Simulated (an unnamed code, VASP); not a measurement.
**One calculation of Pd2PtS6, two programs**

```
Pd Pt S
1.0
     6.17050    0.00000    0.00000
    -3.08525    5.34381    0.00000
     0.00000    0.00000    6.27309
Pd Pt S
2 1 6
Direct
  0.66667 0.33333 0.00000
  0.33333 0.66667 0.00000
  0.00000 0.00000 0.00000
  0.66688 0.66688 0.19700
  0.33312 0.00000 0.19700
  0.00000 0.33312 0.19700
  0.00000 0.66688 0.80300
  0.66688 0.00000 0.80300
  0.33312 0.33312 0.80300
```

Alike in both runs: functional PBE; k mesh 6 × 6 × 6; occupations gaussian, width 0.02 eV; no spin polarisation.

The unnamed code relaxed the structure, and its values are those at the end. VASP's run is a single point on that final structure, the one shown.

|  | VASP | unnamed code |
| --- | --- | --- |
| version | VASP 6.6.1 | unnamed code |
| potentials or method | VASP PAW PBE potentials, release 64 (Pd, Pt, S) | scalar-relativistic, plane waves, PAW |
| plane-wave cutoff (eV) | 520 | 420 |
| valence electrons in the cell | 66 | 90 |

|  | VASP | unnamed code | unnamed code less VASP |
| --- | --- | --- | --- |
| gap on the k mesh at the Fermi level (eV) | 1.00 | 1.00 | 0.000 |
| least direct gap on the mesh (eV) | 1.16 | 1.17 | +0.004 |
| pressure (GPa) | -0.3 | 0.0 | +0.30 |
| rms of the force components (eV/Å) | 0.017 | 0.003 | -0.0133 |

VASP's potentials hold 66 valence electrons a cell and the unnamed code's 90, so a difference there can come from the potentials and not from the codes.

Neither program's run includes spin-orbit coupling.

Run times:

|  | unnamed code | VASP |
| --- | --- | --- |
| wall time | 16 s | not given |
| run on | 4 threads | 1 core |
| processor | Arm Neoverse V1 | Intel Xeon Platinum 8375C (Ice Lake) |
| launch command | `dft run input.yaml --threads 4 --pin off --max-ram 8192MiB --backend cpu --events-out ev --progress --plain --runs-dir out` | `mpirun -np 1 vasp_std > vasp.out` |

Each time is that of a single run on a host shared with other jobs, which can slow it. The unnamed code's time covers its whole relaxation, of 2 steps. The unnamed code was a development build. These times show the scale of the cost.
